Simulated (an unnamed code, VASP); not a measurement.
## NaH in VASP and in the unnamed code

```
CELL_PARAMETERS angstrom
0.00000 2.39751 2.39751
2.39751 0.00000 2.39751
2.39751 2.39751 0.00000
ATOMIC_POSITIONS crystal
Na 0.00000 0.00000 0.00000
H 0.50000 0.50000 0.50000
```

Alike in both runs: task single point; functional PBE-based global hybrid with a share of 0.5 of exact exchange; k mesh 4 × 4 × 4; no spin polarisation.

|  | VASP | unnamed code |
| --- | --- | --- |
| version | VASP 6.6.1 | unnamed code |
| potentials or method | VASP PAW PBE potentials, release 64 (Na_pv, H) | plane waves |
| plane-wave cutoff (eV) | 520 | 420 |
| occupations | gaussian, width 0.01 eV | fixed |
| valence electrons in the cell | 8 | 10 |

VASP gave:

| Quantity | Value |
| --- | --- |
| gap on the k mesh at the Fermi level (eV) | 7.46 |
| pressure (GPa) | -0.3 |

**Question.** What did the unnamed code give for the same quantities?

**Answer.** gap on the k mesh at the Fermi level (eV): 7.40; pressure (GPa): -0.2.

VASP's potentials were made for PBE, not for PBE-based global hybrid. VASP's potentials hold 8 valence electrons a cell and the unnamed code's 10, so a difference there can come from the potentials and not from the codes. The unnamed code's warnings: stress exchange threshold loose, stress scf threshold loose.

The k mesh is coarse, so the values compare programs but aren't converged.

Cost of the runs:

- unnamed code: 1.2 s of wall time on 4 threads of an Intel Xeon 6975P-C (Granite Rapids), started by `dft run input.yaml --threads 4 --pin off --max-ram 3686MiB --backend cpu --events-out ev --progress --plain --runs-dir out`.

Each run was timed once on a host shared with other jobs, which can slow it. A time includes anything else that the run computed. The unnamed code was a development build. These times show the scale of the cost.
